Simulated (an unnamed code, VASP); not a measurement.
# ZnS in VASP and in the unnamed code

File INCAR:

```
SYSTEM = ZnS
PREC     = Accurate       ! precision mode
ENCUT    = 520            ! plane-wave cutoff, eV
EDIFF    = 1E-7           ! SCF threshold, eV
ISMEAR   = -1             ! smearing method
SIGMA    = 0.05           ! smearing width, eV
LREAL    = .FALSE.        ! projectors in reciprocal space
LASPH    = .TRUE.         ! aspherical terms in the spheres
NELM     = 100            ! most SCF steps
ALGO     = Normal         ! electronic algorithm
ISIF     = 2              ! what is computed and relaxed
LWAVE    = .FALSE.        ! write WAVECAR
LCHARG   = .FALSE.        ! write CHGCAR
GGA      = PE             ! functional
NBANDS   = 26             ! bands
```

File KPOINTS:

```
regular mesh
0
G
  10 10 6
  0 0 0
```

Contents of POSCAR:

```
ZnS
1.0
    3.1856700340      0.0000000000      0.0000000000
   -1.5928350170      2.7588711775      0.0000000000
    0.0000000000      0.0000000000      5.8794109174
Zn S
2 2
Direct
    0.3333333333      0.6666666667      0.0170222825
    0.6666666667      0.3333333333      0.5170222825
    0.3333333333      0.6666666667      0.3589777175
    0.6666666667      0.3333333333      0.8589777175
```

Input for the unnamed code:

```yaml
crystal:
  lattice:
    - [3.185670034, 0.0, 0.0]
    - [-1.592835017, 2.7588711775, 0.0]
    - [0.0, 0.0, 5.8794109174]
  atoms:
    - { symbol: Zn, position: [0.3333333333, 0.6666666667, 0.0170222825] }
    - { symbol: Zn, position: [0.6666666667, 0.3333333333, 0.5170222825] }
    - { symbol: S, position: [0.3333333333, 0.6666666667, 0.3589777175] }
    - { symbol: S, position: [0.6666666667, 0.3333333333, 0.8589777175] }
kpoints:
  mp_grid: { grid: [10, 10, 6] }
  band_path:
    path:
      - [0.0, 0.0, 0.0]
      - [0.5, 0.0, 0.0]
      - [0.3333333333, 0.3333333333, 0.0]
      - [0.0, 0.0, 0.0]
      - [0.0, 0.0, 0.5]
      - [0.5, 0.0, 0.5]
      - [0.3333333333, 0.3333333333, 0.5]
      - [0.0, 0.0, 0.5]
      - [0.5, 0.0, 0.5]
    npoints: 8
scf:
  occupations: { method: fermi_dirac, width: 0.05 }
hamiltonian:
  xc: pbe
  pseudopotentials: { kind: all_electron, lapw: { basis_error: 0.001 } }
output:
  forces: true
  stress: true
  eigenvalues: true
  populations: true
  dos: { projected: true, de: 0.2, e_range: [-14, 8] }
```

Change from the starting cell: volume scaled by 0.64, LAPW.

Alike in both runs: task single point; functional PBE; k mesh 10 × 10 × 6; occupations fermi-dirac, width 0.05 eV; no spin polarisation.

```csv
,VASP,unnamed code
version,VASP 6.6.1,unnamed code
potentials or method,"VASP PAW PBE potentials, release 64 (Zn, S), cutoff 520 eV","all-electron LAPW, scalar-relativistic"
```

The unnamed code gave:

| Item | Value |
| --- | --- |
| pressure (GPa) | 78.5 |
| traceless stress, the component that is largest in VASP (GPa) | 0.04 |

Question: Which values does VASP return?

Answer: Pressure (GPa): 79.1; traceless stress, the component that is largest in VASP (GPa): 0.11.

Both programs put the cell under a high pressure, so it lies far from rest at this level. The unnamed code ran all-electron here, and VASP with PAW potentials.

Noted on VASP's run: the cell as given lies far from equilibrium.

Cost of the runs:

|  | VASP | unnamed code |
| --- | --- | --- |
| wall time | not given | 89 s |
| run on | 1 core | 1 thread |
| processor | Intel Xeon 8259CL | Intel Xeon Platinum 8375C (Ice Lake) |
| launch command | `mpirun -np 1 vasp_std > vasp.out` | `dft run input.yaml --threads 1 --pin off --max-ram 3072MiB --backend cpu --events-out ev --progress --plain --runs-dir out` |

Each run was timed once on a shared host, so it is rough. A time includes anything else that the run computed. The unnamed code was a development build.
